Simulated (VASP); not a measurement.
A run of VASP 6.6.1:

The input POSCAR:

```
ZnGeP2
1.0
   -2.6672573100      2.6672573100      5.2570073900
    2.6672573100     -2.6672573100      5.2570073900
    2.6672573100      2.6672573100     -5.2570073900
Zn Ge P
2 2 4
Direct
    0.0000000000      0.0000000000      0.0000000000
    0.7500000000      0.2500000000      0.5000000000
    0.5000000000      0.5000000000      0.0000000000
    0.2500000000      0.7500000000      0.5000000000
    0.3750000000      0.3775077503      0.5025077503
    0.6224922497      0.1250000000      0.9974922497
    0.8750000000      0.8724922497      0.4974922497
    0.1275077503      0.6250000000      0.0025077503
```

Contents of INCAR.step1:

```
PREC = Accurate
ENCUT = 550
ISMEAR = -1
SIGMA = 0.02
LREAL = False
LASPH = True
NELM = 120
NBANDS = 46
GGA = PE
ALGO = Normal
EDIFF = 1E-5
LWAVE = True
LCHARG = False
GGA_COMPAT = False
```

INCAR.step2

```
PREC = Accurate
ENCUT = 550
EDIFF = 1E-6
ISMEAR = -1
SIGMA = 0.02
LREAL = False
LASPH = True
NELM = 120
ALGO = Normal
ISIF = 2
LWAVE = False
LCHARG = False
METAGGA = R2SCAN
LMIXTAU = True
NBANDS = 46
ISTART = 1
GGA_COMPAT = False
```

The input KPOINTS:

```
regular mesh
0
Gamma
  8 8 8
```

Potentials or basis: VASP PAW PBE potentials, release 64 (Zn, Ge_d, P).

The run is started by

```sh
$ cat potpaw_PBE.64/Zn/POTCAR potpaw_PBE.64/Ge_d/POTCAR potpaw_PBE.64/P/POTCAR > POTCAR
$ cp INCAR.step1 INCAR
$ mpirun -np 1 vasp_std > vasp.out
$ cp INCAR.step2 INCAR
$ mpirun -np 1 vasp_std > vasp.out
```

Hardware: 1 thread of Oxide Virtual Turin-like Processor (shared host).

Question: Estimate the wall time of this run.

Answer: Wall time 80 min on 1 thread of Oxide Virtual Turin-like Processor, with other jobs on the host, peak memory 0.6 GiB. Counts: k points 59.
